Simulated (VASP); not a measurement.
# TiTe2WS2 (an interface model) in VASP: single point with PBEsol+D4

Aim: the single point of TiTe2WS2 (an interface model) with PBEsol+D4.

Everything below comes from runs of VASP 6.6.1. Logs are shortened: lines on timing, memory, paths and dates and some standing lists are left out, and cuts for length are marked.

### 1 The cell of the first run

The cell holds layers of an interface, 6 atoms: a = 3.402 Å, b = 3.402 Å, c = 24.700 Å, α = 90.00°, β = 90.00°, γ = 120.00°.

### 2 Single point, PBEsol+D4

INCAR reads:

```
PREC = Accurate
ENCUT = 400
EDIFF = 1E-6
ISMEAR = 0
SIGMA = 0.04
LREAL = F
LASPH = T
NELM = 120
ALGO = Normal
ISIF = 2
LWAVE = F
LCHARG = F
LDIPOL = T
IDIPOL = 3
DIPOL = 0.5 0.5 0.508
GGA = PS
IVDW = 13
NBANDS = 34
GGA_COMPAT = F
NELMDL = -8
```

KPOINTS reads:

```
Automatic mesh
0
Gamma
  12 12 1
```

POSCAR reads:

```
TiTe2WS2
1.0
    3.4015266081      0.0000000000      0.0000000000
   -1.7007633041      2.9458084543      0.0000000000
    0.0000000000      0.0000000000     24.7000000000
Te W S Ti
2 1 2 1
Direct
    0.6666666667      0.3333333333      0.3067190437
    0.6666666667      0.3333333333      0.4565834624
    0.3333333333      0.6666666667      0.3814994443
    0.3333333333      0.6666666667      0.5772994604
    0.0000000000      0.0000000000      0.6907817377
    0.6666666667      0.3333333333      0.6344852725
```

Potentials or basis: VASP PAW PBE potentials, release 64 (Te, W_sv, S, Ti_sv).

On the command line:

```console
> cat potpaw_PBE.64/Te/POTCAR potpaw_PBE.64/W_sv/POTCAR potpaw_PBE.64/S/POTCAR potpaw_PBE.64/Ti_sv/POTCAR > POTCAR
> mpirun -np 1 vasp_std > vasp.out
```

OUTCAR:

```text
PREC = Accurate
   ENCUT = 400
   EDIFF = 1E-6
   ISMEAR = 0
   LREAL = F
   LASPH = T
   NELM = 120
   ISIF = 2
   GGA = PS
   IVDW = 13
   NELMDL = -8

 ion  position               nearest neighbor table
   1  0.667  0.333  0.307-   3 2.70   3 2.70   3 2.70
   2  0.667  0.333  0.457-   3 2.70   3 2.70   3 2.70
   3  0.333  0.667  0.381-   1 2.70   1 2.70   1 2.70   2 2.70   2 2.70   2 2.70
   4  0.333  0.667  0.577-   6 2.42   6 2.42   6 2.42
   5  0.000  0.000  0.691-   6 2.41   6 2.41   6 2.41
   6  0.667  0.333  0.634-   5 2.41   5 2.41   5 2.41   4 2.42   4 2.42   4 2.42

  LATTYP: Found a hexagonal cell.
 ALAT       =     3.4015266081
 C/A-ratio  =     7.2614454760

  Lattice vectors:

 A1 = (   3.4015266081,   0.0000000000,   0.0000000000)
 A2 = (  -1.7007633041,   2.9458084543,   0.0000000000)
 A3 = (   0.0000000000,   0.0000000000,  24.7000000000)

Analysis of symmetry for initial positions (statically):
=====================================================================
 Subroutine PRICEL returns:
 Original cell was already a primitive cell.

 Routine SETGRP: Setting up the symmetry group for a
 hexagonal supercell.

 Subroutine GETGRP returns: Found  6 space group operations
 (whereof  6 operations were pure point group operations)
 out of a pool of 24 trial point group operations.

The static configuration has the point symmetry C_3v.

Analysis of symmetry for dynamics (positions and initial velocities):
=====================================================================
 Subroutine PRICEL returns:
 Original cell was already a primitive cell.

 Routine SETGRP: Setting up the symmetry group for a
 hexagonal supercell.

 Subroutine GETGRP returns: Found  6 space group operations
 (whereof  6 operations were pure point group operations)
 out of a pool of 24 trial point group operations.

The dynamic configuration has the point symmetry C_3v.

 Subroutine INISYM returns: Found  6 space group operations
 (whereof  6 operations are pure point group operations),
 and found     1 'primitive' translations

----------------------------------------------------------------------------------------

                                     Primitive cell

  volume of cell :     247.5001

  direct lattice vectors                    reciprocal lattice vectors
     3.401526608  0.000000000  0.000000000     0.293985647  0.169732692  0.000000000
    -1.700763304  2.945808454  0.000000000     0.000000000  0.339465385  0.000000000
     0.000000000  0.000000000 24.700000000     0.000000000  0.000000000  0.040485830

  length of vectors
     3.401526608  3.401526608 24.700000000     0.339465385  0.339465385  0.040485830

  position of ions in fractional coordinates (direct lattice)
     0.666666667  0.333333333  0.306719044
     0.666666667  0.333333333  0.456583462
     0.333333333  0.666666667  0.381499444
     0.333333333  0.666666667  0.577299460
     0.000000000  0.000000000  0.690781738
     0.666666667  0.333333333  0.634485273

  ion indices of the primitive-cell ions
   primitive index   ion index
                 1           1
                 2           2
                 3           3
                 4           4
                 5           5
                 6           6

----------------------------------------------------------------------------------------

 KPOINTS: Automatic mesh

Automatic generation of k-mesh.
 Grid dimensions read from file:
 generate k-points for:   12   12    1

 Generating k-lattice:

  Cartesian coordinates                     Fractional coordinates (reciprocal lattice)
     0.024498804  0.014144391  0.000000000     0.083333333  0.000000000  0.000000000
     0.000000000  0.028288782  0.000000000     0.000000000  0.083333333  0.000000000
     0.000000000  0.000000000  0.040485830     0.000000000  0.000000000  1.000000000

  Length of vectors
     0.028288782  0.028288782  0.040485830

  Shift w.r.t. Gamma in fractional coordinates (k-lattice)
     0.000000000  0.000000000  0.000000000

 Subroutine IBZKPT returns following result:
 ===========================================

 Found     19 irreducible k-points:

 Following reciprocal coordinates:
            Coordinates               Weight
  0.000000  0.000000  0.000000      1.000000
  0.083333 -0.000000  0.000000      6.000000
  0.166667  0.000000  0.000000      6.000000
  0.250000 -0.000000  0.000000      6.000000
  0.333333  0.000000  0.000000      6.000000
  0.416667  0.000000  0.000000      6.000000
[... 11 lines left out ...]
  0.333333  0.250000  0.000000     12.000000
  0.333333  0.333333  0.000000      2.000000
   k-points           NKPTS =     19   k-points in BZ     NKDIM =     19   number of bands    NBANDS=     34
   number of dos      NEDOS =    301   number of ions     NIONS =      6
   total plane-waves  NPLWV =  93312
   dimension x,y,z NGX =    24 NGY =   24 NGZ =  162
   dimension x,y,z NGXF=    48 NGYF=   48 NGZF=  324
   ions per type =               2   1   2   1
   NGX,Y,Z   is equivalent  to a cutoff of  11.73, 11.73, 10.90 a.u.
   NGXF,Y,Z  is equivalent  to a cutoff of  23.46, 23.46, 21.81 a.u.
 SYSTEM =  unknown system
   PREC   = accura    normal or accurate (medium, high low for compatibility)
   ISTART =      0    job   : 0-new  1-cont  2-samecut
   ICHARG =      2    charge: 1-file 2-atom 10-const
   ISPIN  =      1    spin polarized calculation?
   LNONCOLLINEAR =      F non collinear calculations
   LSORBIT =      F    spin-orbit coupling
   LASPH  =      T    aspherical Exc in radial PAW
   ENCUT  =  400.0 eV  29.40 Ry    5.42 a.u.   5.55  5.55 40.28*2*pi/ulx,y,z
   NELM   =    120;   NELMIN=  2; NELMDL= -8     # of ELM steps
   EDIFF  = 0.1E-05   stopping-criterion for ELM
   LREAL  =      F    real-space projection
   EDIFFG = 0.1E-04   stopping-criterion for IOM
   NSW    =      0    number of steps for IOM
   IBRION =     -1    ionic relax: 0-MD 1-quasi-New 2-CG
   NFREE  =      0    steps in history (QN), initial steepest desc. (CG)
   ISIF   =      2    stress and relaxation
   ISYM   =      2    0-nonsym 1-usesym 2-fastsym
   POTIM  = 0.5000    time-step for ionic-motion
   TEBEG  =    0.0;   TEEND  =   0.0 temperature during run
   PSTRESS=    0.0 pullay stress
   NELECT =      50.0000    total number of electrons
   NUPDOWN=      -1.0000    fix difference up-down
   EMIN   =  10.00;   EMAX   =-10.00  energy-range for DOS
   EFERMI =   0.00;   METHOD = LEGACY
   ISMEAR =     0;   SIGMA  =   0.04  broadening in eV -4-tet -1-fermi 0-gaus
   EFERMI_NEDOS =   21; number of points for ismear=-14 and -15
   IALGO  =     38    algorithm
   IMIX   =      4    mixing-type and parameters
     AMIX     =   0.40;   BMIX     =  1.00
     AMIX_MAG =   1.60;   BMIX_MAG =  1.00
  volume/ion in A,a.u.               =      41.25       278.37
  Fermi-wavevector in a.u.,A,eV,Ry     =   0.960594  1.815259 12.554643  0.922740
  Thomas-Fermi vector in A             =   2.089892
   LORBIT       =      0    0 simple, 1 ext, 2 COOP (PROOUT), +10 PAW based schemes
   GGA     = PS    functional components
   LHFCALC =     F    Hartree Fock is set to
   AEXX    =    0.0000 exact exchange contribution
   IVDW    =    13    specifies the selected vdW correction
   LEPSILON=     F    determine dielectric tensor
   LRPA    =     F    only Hartree local field effects (RPA)
 non-spin polarized calculation
 Gauss-broadening in eV      SIGMA  =   0.04
  energy-cutoff  :      400.00
  volume of cell :      247.50
 maximum number of plane-waves:      4565
 NGX is ok and might be reduce to    24
   NGX = 11   NGY = 11   NGZ = 81

 dipolmoment           0.000000      0.000000     -0.012223 electrons x Angstroem

 number of electron      50.0000015 magnetization

 dipolmoment           0.000000      0.000000      0.050786 electrons x Angstroem

 Free energy of the ion-electron system (eV)
  ---------------------------------------------------
  ext. energy  EPLUGINS =         0.00000000
  ---------------------------------------------------
  free energy    TOTEN  =       -42.10705374 eV

  energy without entropy =      -42.10550683  energy(sigma->0) =      -42.10628028

 E-fermi :   1.1013     XC(G=0):  -5.9774

 val. band max:        1.0978465992   @ k =   0.5000  -0.0000   0.0000
 cond. band min:       1.1270992498   @ k =   0.4167   0.0000   0.0000
 fundamental gap:      0.0292526506
 Fermi energy:         1.1012721656

 k-point     1 :       0.0000    0.0000    0.0000
  band No.  band energies     occupation
      1     -72.5105      2.00000
      2     -56.3333      2.00000
      3     -36.8087      2.00000
      4     -36.6573      2.00000
      5     -36.6573      2.00000
      6     -32.6724      2.00000
[... 26 lines left out ...]
     33       5.1117      0.00000
     34       5.3205      0.00000

 k-point     2 :       0.0833   -0.0000    0.0000
  band No.  band energies     occupation
      1     -72.5101      2.00000
      2     -56.3324      2.00000
      3     -36.8066      2.00000
      4     -36.6682      2.00000
      5     -36.6599      2.00000
      6     -32.6706      2.00000
[... 26 lines left out ...]
     33       4.8724      0.00000
     34       4.9629      0.00000

 k-point     3 :       0.1667    0.0000    0.0000
  band No.  band energies     occupation
      1     -72.5089      2.00000
      2     -56.3300      2.00000
      3     -36.8006      2.00000
      4     -36.6978      2.00000
      5     -36.6669      2.00000
      6     -32.6670      2.00000
[... 26 lines left out ...]
     33       4.5842      0.00000
     34       5.1728      0.00000

 k-point     4 :       0.2500   -0.0000    0.0000
  band No.  band energies     occupation
      1     -72.5073      2.00000
      2     -56.3266      2.00000
      3     -36.7924      2.00000
      4     -36.7379      2.00000
      5     -36.6765      2.00000
      6     -32.7009      2.00000
[... 26 lines left out ...]
     33       4.5277      0.00000
     34       5.3520      0.00000

 k-point     5 :       0.3333    0.0000    0.0000
  band No.  band energies     occupation
      1     -72.5058      2.00000
      2     -56.3233      2.00000
      3     -36.7843      2.00000
      4     -36.7777      2.00000
      5     -36.6861      2.00000
      6     -32.7352      2.00000
[... 436 lines left out ...]
 k-point    17 :       0.2500    0.2500    0.0000
  band No.  band energies     occupation
      1     -72.5042      2.00000
      2     -56.3200      2.00000
      3     -36.7876      2.00000
      4     -36.7761      2.00000
      5     -36.7257      2.00000
      6     -32.7428      2.00000
[... 26 lines left out ...]
     33       4.8444      0.00000
     34       5.6721      0.00000

 k-point    18 :       0.3333    0.2500    0.0000
  band No.  band energies     occupation
      1     -72.5036      2.00000
      2     -56.3188      2.00000
      3     -36.7896      2.00000
      4     -36.7731      2.00000
      5     -36.7418      2.00000
      6     -32.7439      2.00000
[... 26 lines left out ...]
     33       4.6998      0.00000
     34       5.5299      0.00000

 k-point    19 :       0.3333    0.3333    0.0000
  band No.  band energies     occupation
      1     -72.5034      2.00000
      2     -56.3185      2.00000
      3     -36.7768      2.00000
      4     -36.7720      2.00000
      5     -36.7613      2.00000
      6     -32.7271      2.00000
[... 26 lines left out ...]
     33       4.3969      0.00000
     34       5.5503      0.00000

------------------------ aborting loop because EDIFF is reached ----------------------------------------

 vacuum level on the upper side and lower side of the slab       (xc-potential included)        -0.012        -0.934

  DFT-D4 for vdW energy calculation

  Edisp (eV):   -1.30874

  FORCE on cell =-STRESS in cart. coord.  units (eV):
  Direction    XX          YY          ZZ          XY          YZ          ZX
  --------------------------------------------------------------------------------------
  -------------------------------------------------------------------------------------
  Total       0.20164     0.20164     0.24660    -0.00000     0.00000     0.00000
  in kB       1.30532     1.30532     1.59637    -0.00000     0.00000     0.00000
  external pressure =        1.40 kB  Pullay stress =        0.00 kB

 VOLUME and BASIS-vectors are now :
 -----------------------------------------------------------------------------
  energy-cutoff  :      400.00
  volume of cell :      247.50
      direct lattice vectors                 reciprocal lattice vectors
     3.401526608  0.000000000  0.000000000     0.293985647  0.169732692  0.000000000
    -1.700763304  2.945808454  0.000000000     0.000000000  0.339465385  0.000000000
     0.000000000  0.000000000 24.700000000     0.000000000  0.000000000  0.040485830

 POSITION                                       TOTAL-FORCE (eV/Angst)
 -----------------------------------------------------------------------------------
      1.70076      0.98194      7.57596         0.000000      0.000000     -0.035096
      1.70076      0.98194     11.27761         0.000000      0.000000      0.033584
     -0.00000      1.96387      9.42304         0.000000      0.000000      0.000012
     -0.00000      1.96387     14.25930        -0.000000     -0.000000     -0.012843
      0.00000      0.00000     17.06231        -0.000000      0.000000      0.019818
      1.70076      0.98194     15.67179         0.000000     -0.000000     -0.005475
 -----------------------------------------------------------------------------------
    total drift:                                0.000000     -0.000000     -0.000934

  FREE ENERGIE OF THE ION-ELECTRON SYSTEM (eV)
  ---------------------------------------------------
  free  energy   TOTEN  =       -43.4157888572 eV

  energy  without entropy=      -43.4142419469  energy(sigma->0) =      -43.41501540

 vacuum level on the upper side and lower side of the slab         6.390         5.449
```

It took 7.3 min on 1 thread of Intel Xeon (Emerald Rapids), shared host; peak memory 0.36 GiB.

Results:

| Item | Value |
| --- | --- |
| Free energy | -43.4158 eV |
| Largest force | 0.035 eV/Å |
| Band gap on the k mesh | zero (bands 25 and 26 overlap by 0.10 eV) |
| Dispersion energy per atom | -0.218 eV |

Forces on the atoms (eV/Å):
```
Te   0.000  0.000 -0.035
Te   0.000  0.000  0.034
W    0.000  0.000  0.000
S    0.000  0.000 -0.013
S    0.000  0.000  0.020
Ti   0.000  0.000 -0.005
```

Caveat: the PAW data sets were made with another functional, which shifts forces and pressure a little; spin-orbit coupling is left out, which moves the levels of the heavy elements.

The gap in the log of VASP goes by the Fermi energy; the results here count the filled bands.